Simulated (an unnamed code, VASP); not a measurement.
One calculation of Ti, two programs

The input INCAR:

```
SYSTEM = Ti
PREC     = Accurate       ! precision mode
ENCUT    = 550            ! plane-wave cutoff, eV
EDIFF    = 1E-6           ! SCF threshold, eV
ISMEAR   = 0              ! smearing method
SIGMA    = 0.1            ! smearing width, eV
LREAL    = .False.        ! projectors in reciprocal space
LASPH    = .True.         ! aspherical terms in the spheres
NELM     = 300            ! most SCF steps
ALGO     = All            ! electronic algorithm
ISIF     = 2              ! what is computed and relaxed
LWAVE    = .False.        ! write WAVECAR
LCHARG   = .True.         ! write CHGCAR
GGA      = PE             ! functional
LVHAR    = .True.       
NBANDS   = 25             ! bands
GGA_COMPAT= .False.      
ISEARCH  = 1            
KPAR     = 4
```

File KPOINTS:

```
regular mesh
0
Gamma
  6 6 6
  0 0 0
```

POSCAR

```
Ti
1.0
    4.5673748306      0.0000000000      0.0000000000
   -2.2836874153      3.9554626319      0.0000000000
    0.0000000000      0.0000000000      2.8262442700
Ti
3
Direct
    0.0000000000      0.0000000000      0.0000000000
    0.3333333300      0.6666666700      0.5000000000
    0.6666666700      0.3333333300      0.5000000000
```

Input for the unnamed code:

```yaml
crystal:
  lattice:
    - [4.5673748306, 0.0, 0.0]
    - [-2.2836874153, 3.9554626319, 0.0]
    - [0.0, 0.0, 2.82624427]
  atoms:
    - { symbol: Ti, position: [0.0, 0.0, 0.0] }
    - { symbol: Ti, position: [0.33333333, 0.66666667, 0.5] }
    - { symbol: Ti, position: [0.66666667, 0.33333333, 0.5] }
basis:
  ecutwfc: 420
kpoints:
  mp_grid: { grid: [6, 6, 6] }
hamiltonian:
  xc: pbe
scf:
  occupations: { method: gaussian, width: 0.1 }
output:
  forces: true
  stress: true
  eigenvalues: true
```

Alike in both runs: task single point; functional PBE; k mesh 6 × 6 × 6; occupations gaussian, width 0.1 eV; no spin polarisation.

|  | VASP | unnamed code |
| --- | --- | --- |
| version | VASP 6.6.1 | unnamed code |
| potentials or method | VASP PAW PBE potentials, release 64 (Ti_sv) | scalar-relativistic, plane waves, PAW |
| plane-wave cutoff (eV) | 550 | 420 |
| valence electrons in the cell | 36 | 36 |

```tsv
	VASP	unnamed code	unnamed code less VASP
gap on the k mesh at the Fermi level (eV)	none	none	-
pressure (GPa)	0.7	1.0	+0.24
traceless stress, the component that is largest in VASP (GPa)	-0.08	-0.09	-0.011
```

A gap of «none» marks a metal or a gap that the smearing closes. With one functional, cell and mesh, what is left measures potentials, basis and numerics.

The k mesh is coarse, so the values compare programs but aren't converged.

Time and hardware:

- unnamed code: 6 s of wall time on 1 thread (processor not recorded), started by `dft run input.yaml --threads 1 --pin off --max-ram 1331MiB --backend cpu --events-out ev --progress --plain --runs-dir out`.

Each time is that of a single run on a host shared with other jobs, which can slow it. A time includes anything else that the run computed. The unnamed code was a development build. These times show the scale of the cost.
